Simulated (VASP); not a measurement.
A run of VASP 6.6.1 is set up as follows.

Contents of INCAR:

```
SYSTEM = In
PREC     = Accurate       ! precision mode
ENCUT    = 600            ! plane-wave cutoff, eV
EDIFF    = 1E-7           ! SCF threshold, eV
ISMEAR   = 0              ! smearing method
SIGMA    = 0.1            ! smearing width, eV
LREAL    = .FALSE.        ! projectors in reciprocal space
LASPH    = .TRUE.         ! aspherical terms in the spheres
NELM     = 60             ! most SCF steps
ALGO     = Fast           ! electronic algorithm
ISIF     = 3              ! what is computed and relaxed
LWAVE    = .FALSE.        ! write WAVECAR
LCHARG   = .FALSE.        ! write CHGCAR
GGA      = PE             ! functional
IBRION   = 2              ! ionic algorithm
NSW      = 90             ! ionic steps
EDIFFG   = -0.04          ! ionic threshold
```

The input KPOINTS:

```
Automatic mesh
0
G
  4 4 4
  0 0 0
```

File POSCAR:

```
In
1.0
    2.5398961735     -4.3046529956      0.0000000000
    2.5398961735      4.3046529956      0.0000000000
    0.0000000000      0.0000000000      5.0865493369
In
4
Direct
    0.1525000000      0.8475000000      0.0785000000
    0.6525000000      0.3475000000      0.4215000000
    0.8475000000      0.1525000000      0.9215000000
    0.3475000000      0.6525000000      0.5785000000
```

Potentials or basis: VASP PAW PBE potentials, release 64 (In_d).

Run with:

```bash
$ cat potpaw_PBE.64/In_d/POTCAR > POTCAR
$ mpirun -np 1 vasp_std > vasp.out
```

Q: What does it give for the space group after relaxing (to 0.1 Å)?

A: Cmce (No. 64).

Q: Predict the band gap on the k mesh.

A: Zero (bands 26 and 27 overlap by 1.14 eV).

Q: Predict the relaxed cell.

A: a = 5.157 Å, b = 5.157 Å, c = 5.208 Å, α = 90.00°, β = 90.00°, γ = 118.59°.

Stress tensor (GPa, compression positive):
```
-0.07  0.00  0.00
 0.00  0.06  0.00
 0.00  0.00  0.11
```

Caveat: spin-orbit coupling is left out, which moves the levels of the heavy elements.

The PBE cell relaxation behind this (4 atoms in its input) took 6.1 min on one MPI rank of Intel Xeon Platinum 8559C (Emerald Rapids). The host was shared, so the time is rough.
